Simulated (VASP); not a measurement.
# Tl (P6_3/mmc) in VASP: a series of runs

Runs on Tl. Level: PBEsol. Tasks: single point, relaxation of cell and atoms.

Everything below comes from runs of VASP 6.6.1. Logs are shortened: lines on timing, memory, paths and dates and some standing lists are left out, and cuts for length are marked.

**1. The cell of the first run**

Symmetry: P6_3/mmc, No. 194, hexagonal system. Conventional cell: a = 3.415 Å, b = 3.415 Å, c = 5.653 Å, α = 90.00°, β = 90.00°, γ = 120.00°. Tl (site symmetry -6m2) has 12 Tl at 3.42 to 3.45 Å within 4.5 Å.

**2. Single point, PBEsol**

File INCAR:

```
PREC     = Accurate       # precision mode
ENCUT    = 500            # plane-wave cutoff, eV
EDIFF    = 1E-6           # SCF threshold, eV
ISMEAR   = -1             # smearing method
SIGMA    = 0.02           # smearing width, eV
LREAL    = False          # projectors in reciprocal space
LASPH    = True           # aspherical terms in the spheres
NELM     = 120            # most SCF steps
ALGO     = Normal         # electronic algorithm
ISIF     = 2              # what is computed and relaxed
LWAVE    = False          # write WAVECAR
LCHARG   = False          # write CHGCAR
GGA      = PS             # functional
NBANDS   = 20             # bands
GGA_COMPAT= False
```

File KPOINTS:

```
Automatic mesh
0
Gamma
  7 7 4
```

File POSCAR:

```
Tl
1.0
    3.4151858112      0.0000000000      0.0000000000
   -1.7075929056      2.9576376712      0.0000000000
    0.0000000000      0.0000000000      5.6532206412
Tl
2
Direct
    0.3333333333      0.6666666667      0.2500000000
    0.6666666667      0.3333333333      0.7500000000
```

Potentials or basis: VASP PAW PBE potentials, release 64 (Tl_d).

Command:

```
$ cat potpaw_PBE.64/Tl_d/POTCAR > POTCAR
$ mpirun -np 1 vasp_std > vasp.out
```

OUTCAR:

```text
PREC = Accurate
   ENCUT = 500
   EDIFF = 1E-6
   ISMEAR = -1
   LREAL = False
   LASPH = True
   NELM = 120
   ISIF = 2
   GGA = PS

 ion  position               nearest neighbor table
   1  0.333  0.667  0.250-   2 3.45   2 3.45   2 3.45   2 3.45   2 3.45   2 3.45
   2  0.667  0.333  0.750-   1 3.45   1 3.45   1 3.45   1 3.45   1 3.45   1 3.45

  LATTYP: Found a hexagonal cell.
 ALAT       =     3.4151858112
 C/A-ratio  =     1.6553186133

  Lattice vectors:

 A1 = (   3.4151858112,   0.0000000000,   0.0000000000)
 A2 = (  -1.7075929056,   2.9576376712,   0.0000000000)
 A3 = (   0.0000000000,   0.0000000000,   5.6532206412)

Analysis of symmetry for initial positions (statically):
=====================================================================
 Subroutine PRICEL returns:
 Original cell was already a primitive cell.

 Routine SETGRP: Setting up the symmetry group for a
 hexagonal supercell.

 Subroutine GETGRP returns: Found 24 space group operations
 (whereof 12 operations were pure point group operations)
 out of a pool of 24 trial point group operations.

The static configuration has the point symmetry D_3d.
 The point group associated with its full space group is D_6h.

Analysis of symmetry for dynamics (positions and initial velocities):
=====================================================================
 Subroutine PRICEL returns:
 Original cell was already a primitive cell.

 Routine SETGRP: Setting up the symmetry group for a
 hexagonal supercell.

 Subroutine GETGRP returns: Found 24 space group operations
 (whereof 12 operations were pure point group operations)
 out of a pool of 24 trial point group operations.

The dynamic configuration has the point symmetry D_3d.
 The point group associated with its full space group is D_6h.

 Subroutine INISYM returns: Found 24 space group operations
 (whereof 12 operations are pure point group operations),
 and found     1 'primitive' translations

----------------------------------------------------------------------------------------

                                     Primitive cell

  volume of cell :      57.1025

  direct lattice vectors                    reciprocal lattice vectors
     3.415185811  0.000000000  0.000000000     0.292809837  0.169053838  0.000000000
    -1.707592906  2.957637671  0.000000000     0.000000000  0.338107676  0.000000000
     0.000000000  0.000000000  5.653220641     0.000000000  0.000000000  0.176890319

[... 78 lines left out ...]
   LSORBIT =      F    spin-orbit coupling
   LASPH  =      T    aspherical Exc in radial PAW
   ENCUT  =  500.0 eV  36.75 Ry    6.06 a.u.   6.23  6.23 10.31*2*pi/ulx,y,z
   NELM   =    120;   NELMIN=  2; NELMDL= -5     # of ELM steps
   EDIFF  = 0.1E-05   stopping-criterion for ELM
   LREAL  =      F    real-space projection
   EDIFFG = 0.1E-04   stopping-criterion for IOM
   NSW    =      0    number of steps for IOM
   IBRION =     -1    ionic relax: 0-MD 1-quasi-New 2-CG
   NFREE  =      0    steps in history (QN), initial steepest desc. (CG)
   ISIF   =      2    stress and relaxation
   ISYM   =      2    0-nonsym 1-usesym 2-fastsym
   POTIM  = 0.5000    time-step for ionic-motion
   TEBEG  =    0.0;   TEEND  =   0.0 temperature during run
   PSTRESS=    0.0 pullay stress
   NELECT =      26.0000    total number of electrons
   NUPDOWN=      -1.0000    fix difference up-down
   EMIN   =  10.00;   EMAX   =-10.00  energy-range for DOS
   EFERMI =   0.00;   METHOD = LEGACY
   ISMEAR =    -1;   SIGMA  =   0.02  broadening in eV -4-tet -1-fermi 0-gaus
   EFERMI_NEDOS =   21; number of points for ismear=-14 and -15
   IALGO  =     38    algorithm
   IMIX   =      4    mixing-type and parameters
     AMIX     =   0.40;   BMIX     =  1.00
     AMIX_MAG =   1.60;   BMIX_MAG =  1.00
  volume/ion in A,a.u.               =      28.55       192.67
  Fermi-wavevector in a.u.,A,eV,Ry     =   1.259450  2.380015 21.581749  1.586214
  Thomas-Fermi vector in A             =   2.393009
   LORBIT       =      0    0 simple, 1 ext, 2 COOP (PROOUT), +10 PAW based schemes
   GGA     = PS    functional components
   LHFCALC =     F    Hartree Fock is set to
   AEXX    =    0.0000 exact exchange contribution
   IVDW    =     0    specifies the selected vdW correction
   LEPSILON=     F    determine dielectric tensor
   LRPA    =     F    only Hartree local field effects (RPA)
 non-spin polarized calculation
  energy-cutoff  :      500.00
  volume of cell :       57.10
 maximum number of plane-waves:      1472
 NGX is ok and might be reduce to    28

 number of electron      26.0000007 magnetization

 Free energy of the ion-electron system (eV)
  ---------------------------------------------------
  ext. energy  EPLUGINS =         0.00000000
  ---------------------------------------------------
  free energy    TOTEN  =        -5.19854238 eV

  energy without entropy =       -5.19747422  energy(sigma->0) =       -5.19800830

 E-fermi :   6.4672     XC(G=0): -10.3755

 val. band max:        6.3736131733   @ k =   0.4286  -0.0000   0.2500
 cond. band min:       6.5183243209   @ k =   0.2857   0.1429   0.0000
 fundamental gap:      0.1447111475
 Fermi energy:         6.4671992779

 k-point     1 :       0.0000    0.0000    0.0000
  band No.  band energies     occupation
      1      -5.3684      2.00000
      2      -5.1729      2.00000
      3      -5.0891      2.00000
      4      -5.0891      2.00000
      5      -5.0413      2.00000
      6      -5.0413      2.00000
[... 541 lines left out ...]
     19      17.2404      0.00000
     20      17.2404      0.00000

------------------------ aborting loop because EDIFF is reached ----------------------------------------

  FORCE on cell =-STRESS in cart. coord.  units (eV):
  Direction    XX          YY          ZZ          XY          YZ          ZX
  --------------------------------------------------------------------------------------
  -------------------------------------------------------------------------------------
  Total       -0.0171398     -0.0171398     -0.0225553      0.0000000     -0.0000000      0.0000000
  in kB       -0.4809080     -0.4809080     -0.6328534      0.0000000     -0.0000000      0.0000000
  external PRESSURE =      -0.5315565 kB  Pullay stress =       0.0000000 kB

 VOLUME and BASIS-vectors are now :
 -----------------------------------------------------------------------------
  energy-cutoff  :      500.00
  volume of cell :       57.10
      direct lattice vectors                 reciprocal lattice vectors
     3.415185811  0.000000000  0.000000000     0.292809837  0.169053838  0.000000000
    -1.707592906  2.957637671  0.000000000     0.000000000  0.338107676  0.000000000
     0.000000000  0.000000000  5.653220641     0.000000000  0.000000000  0.176890319

 POSITION                                       TOTAL-FORCE (eV/Angst)
 -----------------------------------------------------------------------------------
     -0.00000      1.97176      1.41331         0.000000     -0.000000      0.000000
      1.70759      0.98588      4.23992        -0.000000      0.000000      0.000000
 -----------------------------------------------------------------------------------
    total drift:                               -0.000000      0.000000     -0.000000

  FREE ENERGIE OF THE ION-ELECTRON SYSTEM (eV)
  ---------------------------------------------------
  free  energy   TOTEN  =        -5.1985423787 eV

  energy  without entropy=       -5.1974742213  energy(sigma->0) =       -5.19800830
```

stdout:

```text
POSCAR found type information on POSCAR Tl
 POSCAR found :  1 types and       2 ions
 scaLAPACK will be used
 -----------------------------------------------------------------------------
|                                                                             |
|                                                                             |
|     You enforced a specific xc type in the INCAR file but a different       |
|     I HOPE YOU KNOW WHAT YOU ARE DOING!                                     |
|                                                                             |
 -----------------------------------------------------------------------------

 LDA part: xc-table for (Slater+PW92), standard interpolation
 POSCAR, INCAR and KPOINTS ok, starting setup
 FFT: planning ... GRIDC
 FFT: planning ... GRID_SOFT
 FFT: planning ... GRID
 WAVECAR not read
 entering main loop
```

Wall time 35 s (1 thread of Intel Xeon 8259CL, shared host); peak memory 0.18 GiB.

What came out:

```yaml
Free_energy: -5.1985 eV
Pressure: -0.1 GPa
Band_gap_on_the_k_mesh: zero (bands 13 and 14 overlap by 5.00 eV)
```

Levels at points of the mesh, in eV from the Fermi level:
```
           k point  band 10  band 11  band 12  band 13  band 14  band 15  band 16  band 17
(0.00, 0.00, 0.00)   -11.12   -10.15    -5.52    -3.07     8.34     8.34     9.99    10.34
(0.00, 0.00, 0.50)   -11.22    -8.77    -8.77     2.77     2.77     9.26     9.26     9.26
```

Caveat: the PAW data sets were made with another functional, which shifts forces and pressure a little; spin-orbit coupling is left out, which moves the levels of the heavy elements.

**3. Relaxation of cell and atoms, PBEsol**

File INCAR:

```
PREC = Accurate
ENCUT = 500
EDIFF = 1E-7
ISMEAR = -1
SIGMA = 0.02
LREAL = F
LASPH = T
NELM = 120
ALGO = Normal
ISIF = 3
LWAVE = F
LCHARG = F
GGA = PS
IBRION = 2
NSW = 80
EDIFFG = -0.02
GGA_COMPAT = F
NELMIN = 4
```

KPOINTS is that of step 2.

File POSCAR:

```
Tl
1.0
    3.4560000000      0.0000000000      0.0000000000
   -1.7280000000      2.9929800000      0.0000000000
    0.0000000000      0.0000000000      5.5250000000
Tl
2
Direct
    0.3333333333      0.6666666667      0.2500000000
    0.6666666667      0.3333333333      0.7500000000
```

Potentials or basis: VASP PAW PBE potentials, release 64 (Tl_d).

Command:

```
$ cat potpaw_PBE.64/Tl_d/POTCAR > POTCAR
$ mpirun -np 1 vasp_std > vasp.out
```

It took 2.8 min on 1 thread of Intel Xeon 8259CL, shared host; peak memory 0.19 GiB.

It converged, with:

- Free energy: -5.1986 eV
- Relaxed volume: 28.50 Å³/atom
- Relaxed cell: a = 3.413 Å, b = 3.413 Å, c = 5.650 Å, α = 90.00°, β = 90.00°, γ = 120.00°
- Space group after relaxing (to 0.1 Å): P6_3/mmc (No. 194)
- Energy gained by relaxing: 4.5 meV/atom
- Ionic steps: 7
- Pressure after relaxing: 0.0 GPa
- Band gap on the k mesh: zero (bands 13 and 14 overlap by 5.01 eV)

The path:
| step | energy change (eV) | largest force (eV/Å) | pressure (GPa) | volume (Å³) |
| --- | --- | --- | --- | --- |
| 1 | 0.0000 | 0.0000 | 0.03 | 57.15 |
| 2 | -0.0052 | 0.0000 | -0.06 | 57.19 |
| 3 | -0.0048 | 0.0000 | -0.06 | 57.26 |
| 4 | -0.0088 | 0.0000 | -0.12 | 57.23 |
| 5 | -0.0089 | 0.0000 | -0.12 | 57.23 |
| 6 | -0.0089 | 0.0000 | -0.13 | 57.23 |
| 7 | -0.0089 | 0.0000 | 0.02 | 56.99 |

Final structure:
```
Tl
1.0
     3.41303    0.00000    0.00000
    -1.70651    2.95576    0.00000
     0.00000    0.00000    5.64958
Tl
2
Direct
  0.33333 0.66667 0.25000
  0.66667 0.33333 0.75000
```

Levels at points of the mesh, in eV from the Fermi level:
```csv
k point,band 9,band 10,band 11,band 12,band 13,band 14,band 15,band 16,band 17
"(0.00, 0.00, 0.00)",-11.12,-11.12,-10.16,-5.52,-3.08,8.35,8.35,10.00,10.36
"(0.00, 0.00, 0.50)",-11.22,-11.22,-8.78,-8.78,2.77,2.77,9.28,9.28,9.28
```

Caveat: the PAW data sets were made with another functional, which shifts forces and pressure a little; spin-orbit coupling is left out, which moves the levels of the heavy elements.

The gap in the log of VASP goes by the Fermi energy; the results here count the filled bands.